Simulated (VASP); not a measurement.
# ZrAs2S2 (an interface model) in VASP: single point with PBE+D3(BJ)

Aim: the single point of ZrAs2S2 (an interface model) with PBE+D3(BJ).

Everything below comes from runs of VASP 6.6.1. Logs are shortened: lines on timing, memory, paths and dates and some standing lists are left out, and cuts for length are marked.

## (1) The cell of the first run

The cell holds layers of an interface, 5 atoms: a = 3.571 Å, b = 3.571 Å, c = 22.500 Å, α = 90.00°, β = 90.00°, γ = 120.00°.

## (2) Single point, PBE+D3(BJ)

File INCAR:

```
PREC = Accurate
ENCUT = 400
EDIFF = 1E-6
ISMEAR = 0
SIGMA = 0.04
LREAL = F
LASPH = T
NELM = 120
ALGO = Normal
ISIF = 2
LWAVE = F
LCHARG = F
LDIPOL = T
IDIPOL = 3
DIPOL = 0.5 0.5 0.493
GGA = PE
IVDW = 12
NBANDS = 25
GGA_COMPAT = F
NELMDL = -8
```

File KPOINTS:

```
regular mesh
0
Gamma
  12 12 1
```

File POSCAR:

```
ZrAs2S2
1.0
    3.5708954575      0.0000000000      0.0000000000
   -1.7854477287      3.0924861804      0.0000000000
    0.0000000000      0.0000000000     22.5000000000
S Zr As
2 1 2
Direct
    0.3333333333      0.6666666667      0.3381617437
    0.6666666667      0.3333333333      0.4713760307
    0.0000000000      0.0000000000      0.4045188067
    0.3333333333      0.6666666667      0.5942402160
    0.0000000000      0.0000000000      0.6561476473
```

Potentials or basis: VASP PAW PBE potentials, release 64 (S, Zr_sv, As).

Started as:

```sh
$ cat potpaw_PBE.64/S/POTCAR potpaw_PBE.64/Zr_sv/POTCAR potpaw_PBE.64/As/POTCAR > POTCAR
$ mpirun -np 1 vasp_std > vasp.out
```

OUTCAR:

```text
PREC = Accurate
   ENCUT = 400
   EDIFF = 1E-6
   ISMEAR = 0
   LREAL = F
   LASPH = T
   NELM = 120
   ISIF = 2
   GGA = PE
   IVDW = 12
   NELMDL = -8
 IVDW          = 12

 ion  position               nearest neighbor table
   1  0.333  0.667  0.338-   3 2.55   3 2.55   3 2.55
   2  0.667  0.333  0.471-   3 2.55   3 2.55   3 2.55
   3  0.000  0.000  0.405-   1 2.55   1 2.55   1 2.55   2 2.55   2 2.55   2 2.55
   4  0.333  0.667  0.594-   5 2.49   5 2.49   5 2.49
   5  0.000  0.000  0.656-   4 2.49   4 2.49   4 2.49

  LATTYP: Found a hexagonal cell.
 ALAT       =     3.5708954575
 C/A-ratio  =     6.3009405534

  Lattice vectors:

 A1 = (   3.5708954575,   0.0000000000,   0.0000000000)
 A2 = (  -1.7854477287,   3.0924861804,   0.0000000000)
 A3 = (   0.0000000000,   0.0000000000,  22.5000000000)

Analysis of symmetry for initial positions (statically):
=====================================================================
 Subroutine PRICEL returns:
 Original cell was already a primitive cell.

 Routine SETGRP: Setting up the symmetry group for a
 hexagonal supercell.

 Subroutine GETGRP returns: Found  6 space group operations
 (whereof  6 operations were pure point group operations)
 out of a pool of 24 trial point group operations.

The static configuration has the point symmetry C_3v.

Analysis of symmetry for dynamics (positions and initial velocities):
=====================================================================
 Subroutine PRICEL returns:
 Original cell was already a primitive cell.

 Routine SETGRP: Setting up the symmetry group for a
 hexagonal supercell.

 Subroutine GETGRP returns: Found  6 space group operations
 (whereof  6 operations were pure point group operations)
 out of a pool of 24 trial point group operations.

The dynamic configuration has the point symmetry C_3v.

 Subroutine INISYM returns: Found  6 space group operations
 (whereof  6 operations are pure point group operations),
 and found     1 'primitive' translations

----------------------------------------------------------------------------------------

                                     Primitive cell

  volume of cell :     248.4663

  direct lattice vectors                    reciprocal lattice vectors
     3.570895457  0.000000000  0.000000000     0.280041802  0.161682210  0.000000000
    -1.785447729  3.092486180  0.000000000     0.000000000  0.323364420  0.000000000
     0.000000000  0.000000000 22.500000000     0.000000000  0.000000000  0.044444444

  length of vectors
     3.570895457  3.570895457 22.500000000     0.323364420  0.323364420  0.044444444

  position of ions in fractional coordinates (direct lattice)
     0.333333333  0.666666667  0.338161744
     0.666666667  0.333333333  0.471376031
     0.000000000  0.000000000  0.404518807
     0.333333333  0.666666667  0.594240216
     0.000000000  0.000000000  0.656147647

  ion indices of the primitive-cell ions
   primitive index   ion index
                 1           1
                 2           2
                 3           3
                 4           4
                 5           5

----------------------------------------------------------------------------------------

 KPOINTS: regular mesh

Automatic generation of k-mesh.
 Grid dimensions read from file:
 generate k-points for:   12   12    1

 Generating k-lattice:

  Cartesian coordinates                     Fractional coordinates (reciprocal lattice)
     0.023336817  0.013473517  0.000000000     0.083333333 -0.000000000  0.000000000
     0.000000000  0.026947035  0.000000000     0.000000000  0.083333333  0.000000000
     0.000000000  0.000000000  0.044444444     0.000000000  0.000000000  1.000000000

  Length of vectors
     0.026947035  0.026947035  0.044444444

  Shift w.r.t. Gamma in fractional coordinates (k-lattice)
     0.000000000  0.000000000  0.000000000

 Subroutine IBZKPT returns following result:
 ===========================================

 Found     19 irreducible k-points:

 Following reciprocal coordinates:
            Coordinates               Weight
  0.000000  0.000000  0.000000      1.000000
  0.083333  0.000000  0.000000      6.000000
  0.166667  0.000000  0.000000      6.000000
  0.250000  0.000000  0.000000      6.000000
  0.333333 -0.000000  0.000000      6.000000
  0.416667  0.000000  0.000000      6.000000
[... 11 lines left out ...]
  0.333333  0.250000  0.000000     12.000000
  0.333333  0.333333  0.000000      2.000000
   k-points           NKPTS =     19   k-points in BZ     NKDIM =     19   number of bands    NBANDS=     25
   number of dos      NEDOS =    301   number of ions     NIONS =      5
   total plane-waves  NPLWV =  86400
   dimension x,y,z NGX =    24 NGY =   24 NGZ =  150
   dimension x,y,z NGXF=    48 NGYF=   48 NGZF=  300
   ions per type =               2   1   2
   NGX,Y,Z   is equivalent  to a cutoff of  11.17, 11.17, 11.08 a.u.
   NGXF,Y,Z  is equivalent  to a cutoff of  22.35, 22.35, 22.17 a.u.
 SYSTEM =  unknown system
   PREC   = accura    normal or accurate (medium, high low for compatibility)
   ISTART =      0    job   : 0-new  1-cont  2-samecut
   ICHARG =      2    charge: 1-file 2-atom 10-const
   ISPIN  =      1    spin polarized calculation?
   LNONCOLLINEAR =      F non collinear calculations
   LSORBIT =      F    spin-orbit coupling
   LASPH  =      T    aspherical Exc in radial PAW
   ENCUT  =  400.0 eV  29.40 Ry    5.42 a.u.   5.82  5.82 36.69*2*pi/ulx,y,z
   NELM   =    120;   NELMIN=  2; NELMDL= -8     # of ELM steps
   EDIFF  = 0.1E-05   stopping-criterion for ELM
   LREAL  =      F    real-space projection
   EDIFFG = 0.1E-04   stopping-criterion for IOM
   NSW    =      0    number of steps for IOM
   IBRION =     -1    ionic relax: 0-MD 1-quasi-New 2-CG
   NFREE  =      0    steps in history (QN), initial steepest desc. (CG)
   ISIF   =      2    stress and relaxation
   ISYM   =      2    0-nonsym 1-usesym 2-fastsym
   POTIM  = 0.5000    time-step for ionic-motion
   TEBEG  =    0.0;   TEEND  =   0.0 temperature during run
   PSTRESS=    0.0 pullay stress
   NELECT =      34.0000    total number of electrons
   NUPDOWN=      -1.0000    fix difference up-down
   EMIN   =  10.00;   EMAX   =-10.00  energy-range for DOS
   EFERMI =   0.00;   METHOD = LEGACY
   ISMEAR =     0;   SIGMA  =   0.04  broadening in eV -4-tet -1-fermi 0-gaus
   EFERMI_NEDOS =   21; number of points for ismear=-14 and -15
   IALGO  =     38    algorithm
   IMIX   =      4    mixing-type and parameters
     AMIX     =   0.40;   BMIX     =  1.00
     AMIX_MAG =   1.60;   BMIX_MAG =  1.00
  volume/ion in A,a.u.               =      49.69       335.35
  Fermi-wavevector in a.u.,A,eV,Ry     =   0.843617  1.594205  9.683126  0.711690
  Thomas-Fermi vector in A             =   1.958513
   LORBIT       =      0    0 simple, 1 ext, 2 COOP (PROOUT), +10 PAW based schemes
   GGA     = PE    functional components
   LHFCALC =     F    Hartree Fock is set to
   AEXX    =    0.0000 exact exchange contribution
   IVDW    =    12    specifies the selected vdW correction
   LEPSILON=     F    determine dielectric tensor
   LRPA    =     F    only Hartree local field effects (RPA)
 non-spin polarized calculation
 Gauss-broadening in eV      SIGMA  =   0.04
  energy-cutoff  :      400.00
  volume of cell :      248.47
 maximum number of plane-waves:      4548
 NGX is ok and might be reduce to    24
   NGX = 11   NGY = 11   NGZ = 73

 dipolmoment           0.000000      0.000000      0.000020 electrons x Angstroem

 number of electron      33.9999995 magnetization

 dipolmoment           0.000000      0.000000     -0.014572 electrons x Angstroem

 Free energy of the ion-electron system (eV)
  ---------------------------------------------------
  ext. energy  EPLUGINS =         0.00000000
  ---------------------------------------------------
  free energy    TOTEN  =       -30.64905297 eV

  energy without entropy =      -30.64891476  energy(sigma->0) =      -30.64898386

 E-fermi :  -0.7241     XC(G=0):  -4.8416

 val. band max:       -0.7760558765   @ k =   0.0000   0.0000   0.0000
 cond. band min:      -0.6686415973   @ k =   0.5000   0.0000   0.0000
 fundamental gap:      0.1074142792
 Fermi energy:        -0.7241245098

 k-point     1 :       0.0000    0.0000    0.0000
  band No.  band energies     occupation
      1     -50.2636      2.00000
      2     -28.3580      2.00000
      3     -28.1725      2.00000
      4     -28.1725      2.00000
      5     -14.5234      2.00000
      6     -14.1366      2.00000
[... 17 lines left out ...]
     24       3.6311      0.00000
     25       3.6311      0.00000

 k-point     2 :       0.0833    0.0000    0.0000
  band No.  band energies     occupation
      1     -50.2618      2.00000
      2     -28.3529      2.00000
      3     -28.1959      2.00000
      4     -28.1775      2.00000
      5     -14.4311      2.00000
      6     -14.0574      2.00000
[... 17 lines left out ...]
     24       3.3540      0.00000
     25       3.6133      0.00000

 k-point     3 :       0.1667    0.0000    0.0000
  band No.  band energies     occupation
      1     -50.2569      2.00000
      2     -28.3388      2.00000
      3     -28.2590      2.00000
      4     -28.1911      2.00000
      5     -14.1610      2.00000
      6     -13.8337      2.00000
[... 412 lines left out ...]
 k-point    18 :       0.3333    0.2500    0.0000
  band No.  band energies     occupation
      1     -50.2340      2.00000
      2     -28.4473      2.00000
      3     -28.3487      2.00000
      4     -28.2725      2.00000
      5     -13.0600      2.00000
      6     -12.8121      2.00000
[... 17 lines left out ...]
     24       4.1194      0.00000
     25       4.7393      0.00000

 k-point    19 :       0.3333    0.3333    0.0000
  band No.  band energies     occupation
      1     -50.2330      2.00000
      2     -28.4051      2.00000
      3     -28.4047      2.00000
      4     -28.2701      2.00000
      5     -12.9968      2.00000
      6     -12.8274      2.00000
[... 17 lines left out ...]
     24       3.9790      0.00000
     25       4.6596      0.00000

------------------------ aborting loop because EDIFF is reached ----------------------------------------

 vacuum level on the upper side and lower side of the slab       (xc-potential included)        -0.290        -0.040

 Edisp (eV)   -1.52689

 E8    (eV) :    -0.6705

  FORCE on cell =-STRESS in cart. coord.  units (eV):
  Direction    XX          YY          ZZ          XY          YZ          ZX
  --------------------------------------------------------------------------------------
  -------------------------------------------------------------------------------------
  Total       1.34256     1.34256     0.01428     0.00000     0.00000     0.00000
  in kB       8.65716     8.65716     0.09207     0.00000     0.00000     0.00000
  external pressure =        5.80 kB  Pullay stress =        0.00 kB

 VOLUME and BASIS-vectors are now :
 -----------------------------------------------------------------------------
  energy-cutoff  :      400.00
  volume of cell :      248.47
      direct lattice vectors                 reciprocal lattice vectors
     3.570895457  0.000000000  0.000000000     0.280041802  0.161682210  0.000000000
    -1.785447729  3.092486180  0.000000000     0.000000000  0.323364420  0.000000000
     0.000000000  0.000000000 22.500000000     0.000000000  0.000000000  0.044444444

 POSITION                                       TOTAL-FORCE (eV/Angst)
 -----------------------------------------------------------------------------------
     -0.00000      2.06166      7.60864         0.000000     -0.000000     -0.007742
      1.78545      1.03083     10.60596         0.000000      0.000000      0.007243
      0.00000      0.00000      9.10167         0.000000     -0.000000      0.000051
     -0.00000      2.06166     13.37040        -0.000000     -0.000000     -0.078714
      0.00000      0.00000     14.76332        -0.000000      0.000000      0.079162
 -----------------------------------------------------------------------------------
    total drift:                               -0.000000      0.000000      0.001142

  FREE ENERGIE OF THE ION-ELECTRON SYSTEM (eV)
  ---------------------------------------------------
  free  energy   TOTEN  =       -32.1759446439 eV

  energy  without entropy=      -32.1758064349  energy(sigma->0) =      -32.17587554

 vacuum level on the upper side and lower side of the slab         4.379         4.635
```

Wall time 4 min (1 thread of Intel Xeon 8481C, shared host); peak memory 0.33 GiB.

Results:

- Free energy: -32.1759 eV
- Largest force: 0.079 eV/Å
- Band gap on the k mesh: 0.11 eV (least direct gap 0.93 eV)
- Dispersion energy per atom: -0.305 eV

Forces in eV/Å, atoms in the order of the input:
```
S    0.000  0.000 -0.008
S    0.000  0.000  0.007
Zr   0.000  0.000  0.000
As   0.000  0.000 -0.079
As   0.000  0.000  0.079
```
